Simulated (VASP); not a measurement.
**TiRuN2: single point with PBE**

Crystal: TiRuN2.

```xyz
4
Lattice="3.0683 0.0000 0.0000 -1.5342 2.6573 0.0000 0.0000 0.0000 5.2785" Properties=species:S:1:pos:R:3 pbc="T T T"
Ti    0.0000    0.0000    5.0731
Ru    0.0000    1.7715    2.1298
N     0.0000    1.7715    4.1555
N     1.5342    0.8858    1.1621
```

The cell was generated, and may not be a known phase.

- Program: VASP 6.6.1
- Task: single point
- Functional: PBE
- Potentials or basis: VASP PAW PBE potentials, release 64 (Ti_sv, Ru_pv, N)
- Cutoff: 600 eV
- k mesh: 5 × 5 × 3
- Occupations: gaussian, width 0.15 eV
- Spin: collinear spin, ferromagnetic start
- Starting moments: [1.0, 1.0, 0.0, 0.0] μB
- Dipole correction: no
- Further INCAR settings: ALGO = Normal; EDIFF = 1e-06; NBANDS = 30

```
Pressure                                              : 0.2 GPa
Largest force                                         : 0.038 eV/Å
Band gap on the k mesh                                : zero (filled and empty bands overlap)
Net moment                                            : 0.00 μB per cell
Valence electrons inside the program's atomic spheres : Ti 10.35; Ru 12.68; N 3.74, 3.67
```

Forces on the atoms (eV/Å):
```
Ti   0.000  0.000  0.023
Ru   0.000  0.000  0.027
N    0.000  0.000 -0.038
N    0.000  0.000 -0.012
```

Stress tensor (GPa, compression positive):
```
-0.02  0.00  0.00
 0.00 -0.02  0.00
 0.00  0.00  0.76
```

Levels at points of the mesh, in eV from the Fermi level:
Spin up:
```tsv
k point	band 16	band 17	band 18	band 19	band 20	band 21
(0.00, 0.00, 0.00)	-2.29	-2.29	0.19	0.53	0.53	1.44
```
Spin down:
| k point | band 14 | band 15 | band 16 | band 17 | band 18 | band 19 | band 20 | band 21 | band 22 | band 23 |
| --- | --- | --- | --- | --- | --- | --- | --- | --- | --- | --- |
| (0.00, 0.00, 0.00) | -4.13 | -4.13 | -2.29 | -2.29 | 0.19 | 0.53 | 0.53 | 1.44 | 2.05 | 2.05 |

It took 86 s on 1 thread of Intel(R) Xeon(R) Processor (Emerald Rapids) (shared host), peak memory 0.22 GiB.

Caveat: the k points lie up to 0.47 Å⁻¹ apart; an empty level that is flat over the whole mesh can mark a ghost state of the potentials, or a narrow d or f band.
